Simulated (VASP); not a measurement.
# SiF3 in VASP: single point with PBE

Aim: the single point of SiF3 with PBE.

Program: VASP 6.6.1. These are calculated values, not measurements. Logs are shortened: lines on timing, memory, paths and dates and some standing lists are left out, and cuts for length are marked.

### 1 The cell of the first run

The typed cell holds 8 atoms: a = 4.974 Å, b = 4.974 Å, c = 5.169 Å, α = 61.24°, β = 118.76°, γ = 120.00°.

### 2 Single point, PBE

Contents of INCAR:

```
PREC     = Accurate       # precision mode
ENCUT    = 600            # plane-wave cutoff, eV
EDIFF    = 1E-6           # SCF threshold, eV
ISMEAR   = 0              # smearing method
SIGMA    = 0.0184         # smearing width, eV
LREAL    = False          # projectors in reciprocal space
LASPH    = True           # aspherical terms in the spheres
NELM     = 120            # most SCF steps
ALGO     = Normal         # electronic algorithm
ISIF     = 2              # what is computed and relaxed
LWAVE    = False          # write WAVECAR
LCHARG   = False          # write CHGCAR
GGA      = PE             # functional
NBANDS   = 35             # bands
GGA_COMPAT= False
```

Contents of KPOINTS:

```
regular mesh
0
Gamma
  6 6 6
```

Contents of POSCAR:

```
SiF3
1.0
    4.9742300000      0.0000000000      0.0000000000
   -2.4871150000      4.3078100000      0.0000000000
   -2.4871150000      1.4359370000      4.2973690000
Si F
2 6
Direct
    0.0000000000      0.0000000000      0.0000000000
    0.5000000000      0.5000000000      0.5000000000
    0.1424000000      0.6425000000      0.2499000000
    0.3575000000      0.2500000000      0.2499000000
    0.7500000000      0.8576000000      0.2499000000
    0.8576000000      0.3575000000      0.7501000000
    0.6425000000      0.7500000000      0.7501000000
    0.2500000000      0.1424000000      0.7501000000
```

Potentials or basis: VASP PAW PBE potentials, release 64 (Si, F).

On the command line:

```
$ cat potpaw_PBE.64/Si/POTCAR potpaw_PBE.64/F/POTCAR > POTCAR
$ mpirun -np 1 vasp_std > vasp.out
```

OUTCAR:

```text
PREC = Accurate
   ENCUT = 600
   EDIFF = 1E-6
   ISMEAR = 0
   LREAL = False
   LASPH = True
   NELM = 120
   ISIF = 2
   GGA = PE

 ion  position               nearest neighbor table
   1  0.000  0.000  0.000-   5 1.87   8 1.87   6 1.87   3 1.87   7 1.87   4 1.87
   2  0.500  0.500  0.500-   3 1.87   6 1.87   5 1.87   8 1.87   7 1.87   4 1.87
   3  0.142  0.642  0.250-   1 1.87   2 1.87
   4  0.358  0.250  0.250-   1 1.87   2 1.87
   5  0.750  0.858  0.250-   1 1.87   2 1.87
   6  0.858  0.358  0.750-   1 1.87   2 1.87
   7  0.642  0.750  0.750-   1 1.87   2 1.87
   8  0.250  0.142  0.750-   1 1.87   2 1.87

  LATTYP: Found a trigonal (rhomboedric) cell.
 ALAT       =     5.1686589025
 COS(alpha) =     0.5369093203

  Lattice vectors:

 A1 = (   0.0000000000,  -2.8718730000,   4.2973690000)
 A2 = (   2.4871150000,   1.4359370000,   4.2973690000)
 A3 = (  -2.4871150000,   1.4359370000,   4.2973690000)

Analysis of symmetry for initial positions (statically):
=====================================================================
 Subroutine PRICEL returns:
 Original cell was already a primitive cell.

 Routine SETGRP: Setting up the symmetry group for a
 trigonal (rhombohedral) supercell.

 Subroutine GETGRP returns: Found  6 space group operations
 (whereof  6 operations were pure point group operations)
 out of a pool of 12 trial point group operations.

The static configuration has the point symmetry S_6 .

Analysis of symmetry for dynamics (positions and initial velocities):
=====================================================================
 Subroutine PRICEL returns:
 Original cell was already a primitive cell.

 Routine SETGRP: Setting up the symmetry group for a
 trigonal (rhombohedral) supercell.

 Subroutine GETGRP returns: Found  6 space group operations
 (whereof  6 operations were pure point group operations)
 out of a pool of 12 trial point group operations.

The dynamic configuration has the point symmetry S_6 .

 Subroutine INISYM returns: Found  6 space group operations
 (whereof  6 operations are pure point group operations),
 and found     1 'primitive' translations

----------------------------------------------------------------------------------------

                                     Primitive cell

  volume of cell :      92.0842

  direct lattice vectors                    reciprocal lattice vectors
     4.974230000  0.000000000  0.000000000     0.201036140  0.116068257  0.077566831
    -2.487115000  4.307810000  0.000000000     0.000000000  0.232136515 -0.077566858
    -2.487115000  1.435937000  4.297369000     0.000000000  0.000000000  0.232700520

  length of vectors
     4.974230000  4.974230395  5.168659054     0.244752903  0.244752894  0.232700520

  position of ions in fractional coordinates (direct lattice)
     0.000000000  0.000000000  0.000000000
     0.500000000  0.500000000  0.500000000
     0.142400000  0.642500000  0.249900000
     0.357500000  0.250000000  0.249900000
     0.750000000  0.857600000  0.249900000
     0.857600000  0.357500000  0.750100000
     0.642500000  0.750000000  0.750100000
     0.250000000  0.142400000  0.750100000

  ion indices of the primitive-cell ions
   primitive index   ion index
                 1           1
                 2           2
                 3           3
                 4           4
                 5           5
                 6           6
                 7           7
                 8           8

----------------------------------------------------------------------------------------

 KPOINTS: regular mesh

Automatic generation of k-mesh.
 Grid dimensions read from file:
 generate k-points for:    6    6    6

 Generating k-lattice:

  Cartesian coordinates                     Fractional coordinates (reciprocal lattice)
     0.033506023  0.019344710  0.012927805     0.166666667 -0.000000000 -0.000000000
     0.000000000  0.038689419 -0.012927810     0.000000000  0.166666667  0.000000000
     0.000000000  0.000000000  0.038783420     0.000000000  0.000000000  0.166666667

  Length of vectors
     0.040792150  0.040792149  0.038783420

  Shift w.r.t. Gamma in fractional coordinates (k-lattice)
     0.000000000  0.000000000  0.000000000

 Subroutine IBZKPT returns following result:
 ===========================================

 Found     40 irreducible k-points:

 Following reciprocal coordinates:
            Coordinates               Weight
  0.000000  0.000000  0.000000      1.000000
  0.166667  0.000000  0.000000      6.000000
  0.333333  0.000000  0.000000      6.000000
  0.500000  0.000000  0.000000      3.000000
  0.166667  0.166667  0.000000      6.000000
  0.333333  0.166667  0.000000      6.000000
[... 16 lines left out ...]
  0.166667  0.333333  0.166667      6.000000
  0.166667  0.500000 -0.333333      6.000000
 [... further k-points ...]
   k-points           NKPTS =     40   k-points in BZ     NKDIM =     40   number of bands    NBANDS=     35
   number of dos      NEDOS =    301   number of ions     NIONS =      8
   total plane-waves  NPLWV =  67200
   dimension x,y,z NGX =    40 NGY =   40 NGZ =   42
   dimension x,y,z NGXF=    80 NGYF=   80 NGZF=   84
   ions per type =               2   6
   NGX,Y,Z   is equivalent  to a cutoff of  13.37, 13.37, 13.51 a.u.
   NGXF,Y,Z  is equivalent  to a cutoff of  26.74, 26.74, 27.02 a.u.
 SYSTEM =  unknown system
   PREC   = accura    normal or accurate (medium, high low for compatibility)
   ISTART =      0    job   : 0-new  1-cont  2-samecut
   ICHARG =      2    charge: 1-file 2-atom 10-const
   ISPIN  =      1    spin polarized calculation?
   LNONCOLLINEAR =      F non collinear calculations
   LSORBIT =      F    spin-orbit coupling
   LASPH  =      T    aspherical Exc in radial PAW
   ENCUT  =  600.0 eV  44.10 Ry    6.64 a.u.   9.93  9.93 10.32*2*pi/ulx,y,z
   NELM   =    120;   NELMIN=  2; NELMDL= -5     # of ELM steps
   EDIFF  = 0.1E-05   stopping-criterion for ELM
   LREAL  =      F    real-space projection
   EDIFFG = 0.1E-04   stopping-criterion for IOM
   NSW    =      0    number of steps for IOM
   IBRION =     -1    ionic relax: 0-MD 1-quasi-New 2-CG
   NFREE  =      0    steps in history (QN), initial steepest desc. (CG)
   ISIF   =      2    stress and relaxation
   ISYM   =      2    0-nonsym 1-usesym 2-fastsym
   POTIM  = 0.5000    time-step for ionic-motion
   TEBEG  =    0.0;   TEEND  =   0.0 temperature during run
   PSTRESS=    0.0 pullay stress
   NELECT =      50.0000    total number of electrons
   NUPDOWN=      -1.0000    fix difference up-down
   EMIN   =  10.00;   EMAX   =-10.00  energy-range for DOS
   EFERMI =   0.00;   METHOD = LEGACY
   ISMEAR =     0;   SIGMA  =   0.02  broadening in eV -4-tet -1-fermi 0-gaus
   EFERMI_NEDOS =   21; number of points for ismear=-14 and -15
   IALGO  =     38    algorithm
   IMIX   =      4    mixing-type and parameters
     AMIX     =   0.40;   BMIX     =  1.00
     AMIX_MAG =   1.60;   BMIX_MAG =  1.00
  volume/ion in A,a.u.               =      11.51        77.68
  Fermi-wavevector in a.u.,A,eV,Ry     =   1.335580  2.523880 24.269708  1.783773
  Thomas-Fermi vector in A             =   2.464273
   LORBIT       =      0    0 simple, 1 ext, 2 COOP (PROOUT), +10 PAW based schemes
   GGA     = PE    functional components
   LHFCALC =     F    Hartree Fock is set to
   AEXX    =    0.0000 exact exchange contribution
   IVDW    =     0    specifies the selected vdW correction
   LEPSILON=     F    determine dielectric tensor
   LRPA    =     F    only Hartree local field effects (RPA)
 non-spin polarized calculation
 Gauss-broadening in eV      SIGMA  =   0.02
  energy-cutoff  :      600.00
  volume of cell :       92.08
 maximum number of plane-waves:      3088
   NGX = 19   NGY = 19   NGZ = 21

 number of electron      49.9999996 magnetization

 Free energy of the ion-electron system (eV)
  ---------------------------------------------------
  ext. energy  EPLUGINS =         0.00000000
  ---------------------------------------------------
  free energy    TOTEN  =       -39.51723053 eV

  energy without entropy =      -39.51617547  energy(sigma->0) =      -39.51670300

 E-fermi :   6.0035     XC(G=0):  -9.6877

 val. band max:        5.9916089178   @ k =   0.1667   0.5000   0.1667
 cond. band min:       6.0119489468   @ k =   0.1667   0.5000   0.1667
 fundamental gap:      0.0203400289
 Fermi energy:         6.0034617102

 k-point     1 :       0.0000    0.0000    0.0000
  band No.  band energies     occupation
      1     -22.5352      2.00000
      2     -21.3986      2.00000
      3     -21.3900      2.00000
      4     -21.3900      2.00000
      5     -21.0639      2.00000
      6     -21.0639      2.00000
[... 27 lines left out ...]
     34      13.7938      0.00000
     35      14.8835      0.00000

 k-point     2 :       0.1667    0.0000    0.0000
  band No.  band energies     occupation
      1     -22.4654      2.00000
      2     -21.4758      2.00000
      3     -21.3762      2.00000
      4     -21.3735      2.00000
      5     -21.0901      2.00000
      6     -21.0860      2.00000
[... 27 lines left out ...]
     34      13.7540      0.00000
     35      14.9913      0.00000

 k-point     3 :       0.3333    0.0000    0.0000
  band No.  band energies     occupation
      1     -22.2703      2.00000
      2     -21.7005      2.00000
      3     -21.3256      2.00000
      4     -21.3183      2.00000
      5     -21.1575      2.00000
      6     -21.1457      2.00000
[... 27 lines left out ...]
     34      13.6558      0.00000
     35      15.1992      0.00000

 k-point     4 :       0.5000    0.0000    0.0000
  band No.  band energies     occupation
      1     -21.9939      2.00000
      2     -21.9915      2.00000
      3     -21.2655      2.00000
      4     -21.2644      2.00000
      5     -21.2144      2.00000
      6     -21.2135      2.00000
[... 27 lines left out ...]
     34      13.5036      0.00000
     35      15.3356      0.00000

 k-point     5 :       0.1667    0.1667    0.0000
  band No.  band energies     occupation
      1     -22.3544      2.00000
      2     -21.5591      2.00000
      3     -21.4279      2.00000
      4     -21.3053      2.00000
      5     -21.1620      2.00000
      6     -21.0921      2.00000
[... 638 lines left out ...]
 k-point    22 :      -0.3333   -0.0000    0.1667
  band No.  band energies     occupation
      1     -22.2938      2.00000
      2     -21.5909      2.00000
      3     -21.4077      2.00000
      4     -21.3237      2.00000
      5     -21.2309      2.00000
      6     -21.0712      2.00000
[... 27 lines left out ...]
     34      13.6042      0.00000
     35      15.0075      0.00000

 k-point    23 :       0.1667    0.3333    0.1667
  band No.  band energies     occupation
      1     -22.1269      2.00000
      2     -21.6882      2.00000
      3     -21.4613      2.00000
      4     -21.3423      2.00000
      5     -21.2476      2.00000
      6     -21.0866      2.00000
[... 27 lines left out ...]
     34      13.6330      0.00000
     35      14.9362      0.00000

 k-point    24 :       0.1667    0.5000   -0.3333
  band No.  band energies     occupation
      1     -22.1269      2.00000
      2     -21.6882      2.00000
      3     -21.4612      2.00000
      4     -21.3422      2.00000
      5     -21.2478      2.00000
      6     -21.0866      2.00000
[... 27 lines left out ...]
     34      13.6335      0.00000
     35      14.9351      0.00000

 [... further k-points ...]

------------------------ aborting loop because EDIFF is reached ----------------------------------------

  FORCE on cell =-STRESS in cart. coord.  units (eV):
  Direction    XX          YY          ZZ          XY          YZ          ZX
  --------------------------------------------------------------------------------------
  -------------------------------------------------------------------------------------
  Total        6.3834610      6.3834623      7.3367412     -0.0000000      0.0000006     -0.0000000
  in kB      111.0661561    111.0661796    127.6523260     -0.0000002      0.0000099     -0.0000000
  external PRESSURE =     116.5948872 kB  Pullay stress =       0.0000000 kB

 VOLUME and BASIS-vectors are now :
 -----------------------------------------------------------------------------
  energy-cutoff  :      600.00
  volume of cell :       92.08
      direct lattice vectors                 reciprocal lattice vectors
     4.974230000  0.000000000  0.000000000     0.201036140  0.116068257  0.077566831
    -2.487115000  4.307810000  0.000000000     0.000000000  0.232136515 -0.077566858
    -2.487115000  1.435937000  4.297369000     0.000000000  0.000000000  0.232700520

 POSITION                                       TOTAL-FORCE (eV/Angst)
 -----------------------------------------------------------------------------------
      0.00000      0.00000      0.00000         0.000000      0.000000      0.000000
      0.00000      2.87187      2.14868         0.000000      0.000000      0.000000
     -1.51117      3.12661      1.07391        -0.137128     -0.173481     -0.021804
      0.53498      1.43579      1.07391         0.218803     -0.032016     -0.021804
      0.97619      4.05322      1.07391        -0.081675      0.205497     -0.021804
      1.51117      2.61714      3.22346         0.137128      0.173481      0.021804
     -0.53498      4.30795      3.22346        -0.218803      0.032016      0.021804
     -0.97619      1.69053      3.22346         0.081675     -0.205497      0.021804
 -----------------------------------------------------------------------------------
    total drift:                                0.000000      0.000000     -0.000000

  FREE ENERGIE OF THE ION-ELECTRON SYSTEM (eV)
  ---------------------------------------------------
  free  energy   TOTEN  =       -39.5172305301 eV

  energy  without entropy=      -39.5161754688  energy(sigma->0) =      -39.51670300
```

Run time: 2.4 min. Hardware: 1 thread of Intel Xeon (Emerald Rapids), shared host; peak memory 0.31 GiB.

What came out:

```yaml
Free_energy: -39.5172 eV
Pressure: 11.7 GPa
Largest_force: 0.222 eV/Å
Band_gap_on_the_k_mesh: zero (bands 25 and 26 overlap by 0.49 eV)
```

Forces on the atoms (eV/Å):
```
Si   0.000  0.000  0.000
Si   0.000  0.000  0.000
F   -0.137 -0.173 -0.022
F    0.219 -0.032 -0.022
F   -0.082  0.205 -0.022
F    0.137  0.173  0.022
F   -0.219  0.032  0.022
F    0.082 -0.205  0.022
```

Levels at points of the mesh, in eV from the Fermi level:
```tsv
k point	band 22	band 23	band 24	band 25	band 26	band 27	band 28	band 29
(0.00, 0.00, 0.00)	-7.39	-7.12	-7.12	-3.02	3.26	3.39	3.45	3.45
(0.50, 0.00, 0.00)	-7.40	-7.31	-7.30	-0.41	-0.40	4.61	4.61	5.31
(0.50, 0.50, 0.00)	-7.56	-7.49	-7.25	-0.56	1.38	3.29	3.79	3.93
(0.00, 0.00, 0.50)	-7.38	-7.37	-7.37	-0.24	-0.24	5.27	5.27	5.59
```

Caveat: the cell stands under pressure.

The gap in the log of VASP goes by the Fermi energy; the results here count the filled bands.